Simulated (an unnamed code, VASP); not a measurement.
**CuAu in VASP and in the unnamed code**

```
Au Cu
1.0
     1.44306    0.83315    4.25617
    -1.44306    0.83315    4.25617
     0.00000   -1.66630    4.25617
Au Cu
1 1
Direct
  0.00000 0.00000 0.00000
  0.50000 0.50000 0.50000
```

Alike in both runs: task relaxation of cell and atoms; functional r2SCAN; k mesh 11 × 11 × 11; occupations fermi-dirac, width 0.05 eV; no spin polarisation.

|  | VASP | unnamed code |
| --- | --- | --- |
| version | VASP 6.6.1 | unnamed code |
| potentials or method | VASP PAW PBE potentials, release 64 (Au, Cu) | unnamed-code PAW |
| plane-wave cutoff (eV) | 650 | 500 |
| valence electrons in the cell | 22 | 38 |

```tsv
	VASP	unnamed code	unnamed code less VASP
gap on the k mesh at the Fermi level, each at its own relaxed structure (eV)	none	none	-
relaxed volume (Å³/atom)	14.85	14.81	-0.039
relaxed length of the cell vector where the two differ most in proportion (Å)	4.605	4.597	-0.0085
```

VASP's potentials were made for PBE, not for r2SCAN. A gap of «none» marks a metal or a gap that the smearing closes. VASP's potentials hold 22 valence electrons a cell and the unnamed code's 38, so a difference there can come from the potentials and not from the codes.

Neither program's run includes spin-orbit coupling. Noted on the unnamed code's run: the plane-wave basis is chosen anew once the cell has moved, so the energies of steps on either side of that aren't comparable.

Run times:

|  | VASP | unnamed code |
| --- | --- | --- |
| wall time | not given | 69 s |
| run on | 8 cores (one MPI rank each) | 2 threads |
| processor | Intel Xeon 6975P-C (Granite Rapids) | Arm Neoverse V1 |
| launch command | `mpirun -np 8 vasp_std > vasp.out` | `dft run input.yaml --threads 2 --pin off --max-ram 5632MiB --backend cpu --events-out ev --progress --plain --runs-dir out` |

Each run was timed once on a host shared with other jobs, which can slow it. The unnamed code's time covers its whole relaxation, of 8 steps. The unnamed code was a development build. These times show the scale of the cost.
